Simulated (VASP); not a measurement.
# Li16Nb16HO47 (a cell with a defect) in VASP: a series of runs, part 2 of 2

VASP 6.6.1. The steps go on from the part before.

## 3. Single point, PBE

INCAR

```
SYSTEM = Li16Nb16HO47
  PREC = Accurate
  ENCUT = 520
  EDIFF = 1E-7
  ISMEAR = 0
  SIGMA = 0.01
  LREAL = Auto
  LASPH = .True.
  NELM = 100
  ALGO = Normal
  ISIF = 2
  LWAVE = .False.
  LCHARG = .True.
  GGA = PE
  LELF = .True.
  LVHAR = .True.
  NBANDS = 316
  NELECT = 538.0
```

KPOINTS

```
regular mesh
0
Gamma
  1 1 1
  0 0 0
```

POSCAR

```
Li16Nb16HO47
1.0
    5.1899002700      2.9963903200      9.3444465000
   -5.1899002700      2.9963903200      9.3444465000
    0.0000000000     -5.9927806400      9.3444465000
Li Nb O H
16 16 47 1
Direct
    0.3614482434      0.3598216498      0.3597727257
    0.1074430189      0.1084945443      0.1129911916
    0.3616263139      0.3570965142      0.8654256256
    0.1087123379      0.1080472602      0.6084435120
    0.3539016496      0.8597338068      0.3608736640
    0.1115805257      0.6054154648      0.1092566246
    0.3612941664      0.8540758582      0.8577872745
    0.0965179367      0.6169987099      0.6040978462
    0.8731388489      0.3530746988      0.3528933863
    0.6058311208      0.1146781356      0.1071610577
    0.8587504178      0.3606687858      0.8576106583
    0.6078232133      0.1100646404      0.6082969007
    0.8595556802      0.8586335373      0.3625536881
    0.6102591826      0.6064645964      0.1048928073
    0.8580216543      0.8598197795      0.8567801125
    0.6139411282      0.6125119953      0.6141015183
    0.5241345171      0.5031654024      0.4850888972
    0.2501400158      0.2479930762      0.2504502899
    0.4990577175      0.4988671213      0.9996298732
    0.2510789168      0.2428600445      0.7525911111
    0.4989533574      0.9993167576      0.4990865945
    0.2476467609      0.7501538155      0.2484265993
    0.4985744581      1.0001330155      0.9987588544
    0.2495237592      0.7487098840      0.7477727809
    1.0007441454      0.4984934438      0.4984288570
    0.7516777622      0.2473509495      0.2470612080
    1.0006670777      0.5000237661      0.9965973153
    0.7484913973      0.2492786152      0.7492767238
    0.9979817860      0.9990208798      0.5004877221
    0.7521998613      0.7580817806      0.2425302804
    1.0001414981      0.9983387160      0.9977993708
    0.7474498065      0.7503784822      0.7494961322
    0.1402775545      0.3196360265      0.4453491731
    0.3212607086      0.4445234416      0.1402462581
    0.4453446013      0.1402161497      0.3204062051
    0.1941350021      0.0708157408      0.3900265194
    0.3923044707      0.1924491415      0.0718327273
    0.0738184472      0.3897551882      0.1919987542
    0.1454175952      0.3241352156      0.9365075172
    0.4433999628      0.1433768081      0.8195987368
    0.1961098301      0.0669963030      0.8878486226
    0.3917102612      0.1963229909      0.5699858670
    0.0776637607      0.3931999470      0.6915473920
    0.1383926404      0.8218845493      0.4437454073
    0.3212171108      0.9438668919      0.1399491978
    0.4417774152      0.6346811595      0.3278067159
    0.1938830305      0.5716045083      0.3899607810
    0.3904020840      0.6946612655      0.0712020389
    0.0695747575      0.8908300038      0.1937827111
    0.1383727733      0.8198517028      0.9458238129
    0.3208324171      0.9440924552      0.6391680409
    0.4442241363      0.6408441324      0.8208877722
    0.1952140174      0.5703593405      0.8897251608
    0.3874844927      0.6914406651      0.5713299768
    0.0703291597      0.8901202100      0.6943514467
    0.6370283806      0.3187148620      0.4474886101
    0.8236617173      0.4434014530      0.1394706369
    0.9438264952      0.1416414034      0.3209810503
    0.6962359988      0.0700945389      0.3880887178
    0.8924489402      0.1944679606      0.0682700323
    0.5727405615      0.3900101502      0.1936462224
    0.6398260343      0.3211096989      0.9439032401
    0.8221866736      0.4432857575      0.6419414496
    0.9450901731      0.1388468296      0.8208507327
    0.6948857073      0.0704843328      0.8904312235
    0.8891764049      0.1958317261      0.5705168499
    0.5678503448      0.3890044947      0.6957328224
    0.6392973126      0.8201538738      0.4452344335
    0.8178851097      0.9449449554      0.1402344287
    0.9450454903      0.6391000826      0.3212355152
    0.7002048148      0.5673557255      0.3900735793
    0.8892762241      0.6954163176      0.0706911315
    0.5704487836      0.8865197214      0.1961333103
    0.6392766668      0.8218744319      0.9443520140
    0.8193960651      0.9456501120      0.6401647362
    0.9447614124      0.6412615369      0.8197573183
    0.6945855522      0.5712569428      0.8901370334
    0.8895074189      0.6949434100      0.5714453715
    0.5696126203      0.8907013783      0.6944769574
    0.3325519374      0.4410654459      0.6342839819
```

Potentials or basis: VASP PAW PBE potentials, release 64 (Li_sv, Nb_sv, O, H).

Run with:

```bash
$ cat potpaw_PBE.64/Li_sv/POTCAR potpaw_PBE.64/Nb_sv/POTCAR potpaw_PBE.64/O/POTCAR potpaw_PBE.64/H/POTCAR > POTCAR
$ mpirun -np 1 vasp_gam > vasp.out
```

Run time: 24 min. Hardware: 1 thread of Oxide Virtual Turin-like, shared host; peak memory 1.1 GiB.

It converged, with:

* Free energy: -640.3549 eV
* Largest force: 0.057 eV/Å

Forces on the atoms (eV/Å):
```
Li  -0.005  0.001 -0.002
Li   0.003  0.005 -0.001
Li   0.001  0.003 -0.003
Li   0.000 -0.003  0.000
Li   0.001  0.004 -0.006
Li  -0.003 -0.001 -0.002
Li  -0.001  0.001 -0.003
Li   0.002 -0.001 -0.003
Li  -0.004 -0.001 -0.001
Li  -0.001  0.003 -0.006
Li   0.005  0.003 -0.005
Li   0.000 -0.001 -0.003
Li  -0.001  0.001 -0.008
Li  -0.001 -0.002 -0.001
Li  -0.002  0.000  0.001
Li  -0.001  0.000 -0.008
Nb  -0.009 -0.002  0.042
Nb  -0.007  0.004  0.039
Nb   0.007 -0.009  0.038
Nb   0.002  0.015  0.028
Nb   0.013  0.005  0.041
Nb  -0.008  0.002  0.035
Nb   0.009 -0.004  0.022
Nb  -0.002  0.005  0.046
Nb  -0.002  0.003  0.025
Nb   0.002 -0.002  0.035
Nb   0.003  0.008  0.056
Nb   0.005  0.007  0.041
Nb   0.005  0.009  0.036
Nb   0.007 -0.017  0.048
Nb   0.003 -0.004  0.033
Nb  -0.005 -0.008  0.037
O    0.005  0.009 -0.018
O    0.008 -0.004 -0.014
O   -0.011 -0.002 -0.012
O   -0.006 -0.006 -0.009
O    0.004 -0.011 -0.001
O    0.008  0.012 -0.011
O   -0.003  0.003 -0.008
O   -0.015  0.002 -0.009
O    0.002 -0.016 -0.011
O    0.007 -0.005 -0.017
O   -0.001  0.009 -0.011
O   -0.001  0.009 -0.012
O    0.008 -0.003 -0.011
O   -0.008 -0.003 -0.010
O   -0.003 -0.002 -0.007
O    0.007 -0.003 -0.011
O    0.003 -0.001 -0.009
O    0.007  0.015 -0.026
O    0.009 -0.012 -0.015
O   -0.012 -0.003 -0.017
O   -0.010 -0.011 -0.018
O    0.002 -0.005 -0.006
O    0.001  0.003 -0.007
O    0.012  0.012 -0.019
O    0.002 -0.010 -0.015
O   -0.013 -0.001 -0.007
O   -0.010 -0.009 -0.017
O    0.007 -0.006 -0.006
O   -0.002  0.015 -0.012
O   -0.010  0.005 -0.010
O    0.004 -0.004 -0.012
O   -0.013  0.002 -0.018
O   -0.007  0.000 -0.008
O    0.009 -0.008 -0.010
O    0.002  0.003 -0.001
O   -0.004  0.013 -0.008
O    0.009 -0.008 -0.021
O   -0.005 -0.006 -0.015
O   -0.015  0.002 -0.014
O    0.016 -0.005 -0.016
O   -0.004  0.007 -0.012
O   -0.009  0.005 -0.007
O    0.011 -0.008 -0.009
O   -0.005 -0.004 -0.013
O   -0.010 -0.008 -0.016
O    0.013 -0.001 -0.004
O   -0.002  0.007 -0.017
H    0.004  0.006  0.006
```

Levels at points of the mesh, in eV from the Fermi level:
```csv
k point,band 267,band 268,band 269,band 270,band 271,band 272
"(0.00, 0.00, 0.00)",-0.19,-0.18,-0.09,3.20,3.33,3.54
```

Caveat: the k points lie up to 0.73 Å⁻¹ apart; the cell carries a net charge on a neutralising background, which shifts energy and pressure; the cell is charged against a uniform background, so pressure and absolute levels hang on convention.
